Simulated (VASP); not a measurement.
# Mn in VASP: a series of runs, part 2 of 2

VASP 6.6.1. Earlier steps stand in the parts before.

## Step 4: Single point, RPBE (10.50 Å³/atom)

This run uses another cell than the first one, of 10.50 Å³/atom.

Input file INCAR:

```
SYSTEM = Mn
PREC = Accurate ; ENCUT = 520
EDIFF = 1E-6 ; ISMEAR = -1
SIGMA = 0.1 ; LREAL = .False.
LASPH = .True. ; NELM = 100
ALGO = Normal ; ISIF = 2
LWAVE = .False. ; LCHARG = .True.
GGA = RP ; LELF = .True.
LVHAR = .True. ; NBANDS = 20
```

Input file KPOINTS:

```
Automatic mesh
0
Gamma
  16 16 9
  0 0 0
```

Input file POSCAR:

```
Mn
1.0
   -1.3628304526      1.6578929278      1.2155695391
    1.6578929278     -1.3628304526      1.2155695391
    2.7783621465      2.7783621465     -0.6751620755
Mn
2
Direct
    0.0417013390      0.9582986610      1.0000000000
    0.7082986610      0.2917013390      0.5000000000
```

Started as:

```bash
$ cat potpaw_PBE.64/Mn_pv/POTCAR > POTCAR
$ mpirun -np 1 vasp_std > vasp.out
```

Run time: 2.3 min. Hardware: 1 thread of Intel Xeon Platinum 8375C at 2.90GHz (Ice Lake), shared host; peak memory 0.3 GiB.

It converged, with:

| Quantity | Value |
| --- | --- |
| Free energy | -16.8009 eV |
| Pressure | 11.8 GPa |
| Band gap on the k mesh | zero (bands 13 and 14 overlap by 2.02 eV) |

Levels at points of the mesh, in eV from the Fermi level:
| k point | band 10 | band 11 | band 12 | band 13 | band 14 | band 15 | band 16 | band 17 |
| --- | --- | --- | --- | --- | --- | --- | --- | --- |
| (0.00, 0.00, 0.00) | -0.98 | -0.98 | -0.49 | -0.49 | 0.04 | 0.04 | 0.76 | 1.65 |
| (0.50, 0.00, 0.00) | -1.38 | -1.20 | -0.95 | -0.42 | 1.86 | 2.02 | 2.08 | 3.68 |
| (0.50, 0.50, 0.00) | -1.38 | -1.20 | -0.95 | -0.42 | 1.86 | 2.02 | 2.08 | 3.67 |

Caveat: the cell stands under pressure; the PAW data sets were made with another functional, which shifts forces and pressure a little; the run has no spin polarisation.

## Step 5: Single point, RPBE (10.94 Å³/atom)

This run uses another cell than the first one, of 10.94 Å³/atom.

Input file INCAR:

```
ALGO     = Normal         # electronic algorithm
EDIFF    = 1E-7           # SCF threshold, eV
ENCUT    = 520            # plane-wave cutoff, eV
GGA      = RP             # functional
ISIF     = 2              # what is computed and relaxed
ISMEAR   = -1             # smearing method
LASPH    = True           # aspherical terms in the spheres
LCHARG   = False          # write CHGCAR
LREAL    = False          # projectors in reciprocal space
LWAVE    = False          # write WAVECAR
NBANDS   = 20             # bands
NELM     = 100            # most SCF steps
PREC     = Accurate       # precision mode
SIGMA    = 0.1            # smearing width, eV
```

Input file KPOINTS:

```
k-points
0
Gamma
  16 16 9
```

Input file POSCAR:

```
Mn
1.0
   -1.3815016831      1.6806066123      1.2322232461
    1.6806066123     -1.3815016831      1.2322232461
    2.8164266320      2.8164266320     -0.6844120205
Mn
2
Direct
    0.0417013390      0.9582986610      1.0000000000
    0.7082986610      0.2917013390      0.5000000000
```

Potentials or basis: VASP PAW PBE potentials, release 64 (Mn_pv).

Started as:

```bash
$ cat potpaw_PBE.64/Mn_pv/POTCAR > POTCAR
$ mpirun -np 1 vasp_std > vasp.out
```

OUTCAR:

```text
EDIFF = 1E-7
   ENCUT = 520
   GGA = RP
   ISIF = 2
   ISMEAR = -1
   LASPH = True
   LREAL = False
   NELM = 100
   PREC = Accurate

 ion  position               nearest neighbor table
   1  0.042  0.958  0.000-   2 2.48   2 2.48   2 2.48   2 2.48   2 2.48   2 2.48
   2  0.708  0.292  0.500-   1 2.48   1 2.48   1 2.48   1 2.48   1 2.48   1 2.48

  LATTYP: Found a base centered monoclinic cell.
 ALAT       =     2.5004847591
 B/A-ratio  =     1.7318542195
 C/A-ratio  =     1.6162477815
 COS(beta)  =    -0.0001862978

  Lattice vectors:

 A1 = (  -1.3815016831,   1.6806066123,   1.2322232461)
 A2 = (   1.6806066123,  -1.3815016831,   1.2322232461)
 A3 = (   2.8164266320,   2.8164266320,  -0.6844120205)

Analysis of symmetry for initial positions (statically):
=====================================================================
 Subroutine PRICEL returns:
 Original cell was already a primitive cell.

 Routine SETGRP: Setting up the symmetry group for a
 base centered monoclinic supercell.

 Subroutine GETGRP returns: Found  4 space group operations
[... 154 lines left out ...]
   NGX =  9   NGY =  9   NGZ = 15

 number of electron      26.0000032 magnetization

 Free energy of the ion-electron system (eV)
  ---------------------------------------------------
  ext. energy  EPLUGINS =         0.00000000
  ---------------------------------------------------
  free energy    TOTEN  =       -16.83262085 eV

  energy without entropy =      -16.73570958  energy(sigma->0) =      -16.78416522

 E-fermi :  10.2467     XC(G=0): -13.7887

 val. band max:       10.2378660831   @ k =  -0.4375  -0.4375   0.3333
 cond. band min:      10.2481237013   @ k =  -0.1250   0.1250   0.1111
 fundamental gap:      0.0102576182
 Fermi energy:        10.2466698243

 k-point     1 :       0.0000    0.0000    0.0000
  band No.  band energies     occupation
      1     -38.0644      2.00000
      2     -37.4514      2.00000
      3     -37.4513      2.00000
      4     -37.3522      2.00000
      5     -37.3522      2.00000
      6     -37.3359      2.00000
[... 541 lines left out ...]
     19      19.3470      0.00000
     20      30.5288      0.00000

 [... further k-points ...]
[... 5 lines left out ...]
  --------------------------------------------------------------------------------------
  -------------------------------------------------------------------------------------
  Total        0.0069110      0.0069110      0.0069702     -0.0030279      0.0022991      0.0022991
  in kB        0.5060440      0.5060440      0.5103802     -0.2217150      0.1683459      0.1683465
  external PRESSURE =       0.5074894 kB  Pullay stress =       0.0000000 kB

 VOLUME and BASIS-vectors are now :
 -----------------------------------------------------------------------------
  energy-cutoff  :      520.00
  volume of cell :       21.88
      direct lattice vectors                 reciprocal lattice vectors
    -1.381501683  1.680606612  1.232223246    -0.115396033  0.211176349  0.394145963
     1.680606612 -1.381501683  1.232223246     0.211176349 -0.115396033  0.394145963
     2.816426632  2.816426632 -0.684412021     0.172443980  0.172443980 -0.041858360

 POSITION                                       TOTAL-FORCE (eV/Angst)
 -----------------------------------------------------------------------------------
      1.55291     -1.25381      1.23222         0.000199     -0.000199     -0.000000
      0.91993      2.19560      0.89002        -0.000199      0.000199      0.000000
 -----------------------------------------------------------------------------------
    total drift:                                0.000000      0.000000     -0.000000

  FREE ENERGIE OF THE ION-ELECTRON SYSTEM (eV)
  ---------------------------------------------------
  free  energy   TOTEN  =       -16.8326208486 eV

  energy  without entropy=      -16.7357095825  energy(sigma->0) =      -16.78416522
```

It took 2.9 min on 1 thread of Intel Xeon Platinum 8375C at 2.90GHz (Ice Lake), shared host; peak memory 0.31 GiB.

Results:

```
Free energy            : -16.8326 eV
Pressure               : 0.1 GPa
Band gap on the k mesh : zero (bands 13 and 14 overlap by 1.90 eV)
```

Levels at points of the mesh, in eV from the Fermi level:
| k point | band 9 | band 10 | band 11 | band 12 | band 13 | band 14 | band 15 | band 16 | band 17 | band 18 |
| --- | --- | --- | --- | --- | --- | --- | --- | --- | --- | --- |
| (0.00, 0.00, 0.00) | -0.93 | -0.92 | -0.92 | -0.46 | -0.46 | 0.04 | 0.04 | 0.70 | 1.56 | 1.56 |
| (0.50, 0.00, 0.00) | -3.59 | -1.36 | -1.13 | -0.91 | -0.41 | 1.75 | 1.91 | 1.96 | 3.48 | 5.54 |
| (0.50, 0.50, 0.00) | -3.59 | -1.36 | -1.13 | -0.90 | -0.40 | 1.75 | 1.91 | 1.96 | 3.48 | 5.54 |

Caveat: the PAW data sets were made with another functional, which shifts forces and pressure a little; the run has no spin polarisation. Spin polarisation is off, so any magnetic state and its effect on volume and gap are missing.

## Step 6: The runs side by side

```tsv
cell	gap on the mesh (eV)	pressure (GPa)
a = 2.396, b = 2.396, c = 3.873 Å, angles 90.0, 90.0, 120.0°, 2 atoms	none	44.6
a = 2.432, b = 2.432, c = 3.931 Å, angles 90.0, 90.0, 120.0°, 2 atoms	none	26.4
a = 2.466, b = 2.466, c = 3.987 Å, angles 90.0, 90.0, 120.0°, 2 atoms	none	11.8
a = 2.500, b = 2.500, c = 4.041 Å, angles 90.0, 90.0, 120.0°, 2 atoms	none	0.1
```

Alike in all rows: task single point; level RPBE; potentials or basis VASP PAW PBE potentials, release 64 (Mn_pv); no spin polarisation; k mesh 16 × 16 × 9; cutoff (eV) 520; smearing fermi-dirac 0.1 eV.

Caveats: the PAW data sets were made with another functional, which shifts forces and pressure a little; the run has no spin polarisation; the cell stands under pressure (at least some runs).

Total energies depend on the potentials used, so only differences within one code and one set of settings carry meaning.
